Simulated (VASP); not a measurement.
Here is a VASP 6.6.1 calculation.

The input INCAR:

```
  PREC = Accurate
  ENCUT = 600
  EDIFF = 1E-6
  ISMEAR = 0
  SIGMA = 0.05
  LREAL = False
  LASPH = True
  NELM = 120
  ALGO = Normal
  ISIF = 2
  LWAVE = False
  LCHARG = False
  GGA = PE
  NBANDS = 16
  GGA_COMPAT = False
```

File KPOINTS:

```
Automatic mesh
0
Gamma
  12 12 6
```

File POSCAR:

```
BN
1.0
    2.5023501209      0.0000000000      0.0000000000
   -1.2511750604      2.1670987739      0.0000000000
    0.0000000000      0.0000000000      4.4028850377
B N
2 2
Direct
    0.6666666667      0.3333333333      0.9998064452
    0.3333333333      0.6666666667      0.4998064452
    0.6666666667      0.3333333333      0.6370291364
    0.3333333333      0.6666666667      0.1370291364
```

Potentials or basis: VASP PAW PBE potentials, release 64 (B, N).

The run is started by

```bash
$ cat potpaw_PBE.64/B/POTCAR potpaw_PBE.64/N/POTCAR > POTCAR
$ mpirun -np 1 vasp_std > vasp.out
```

Q: What does it give for the pressure?

A: -0.4 GPa.

Q: Predict the band gap on the k mesh.

A: 4.12 eV (least direct gap 6.68 eV).

Q: Estimate the largest force.

A: 1.191 eV/Å.

Stress tensor (GPa, compression positive):
```
 19.84   0.00   0.00
  0.00  19.84   0.00
  0.00   0.00 -40.86
```

Caveat: the stress differs along the axes, from -41 to 20 GPa; forces of over 1 eV/Å act on the atoms, so gaps and moduli don't describe the material at rest. A k mesh can miss the band edges.

Timing: the PBE single point behind this (4 atoms in its input) needed 40 s of wall time on one MPI rank of Intel Xeon 8481C. The host was shared with other jobs, which can slow a run.
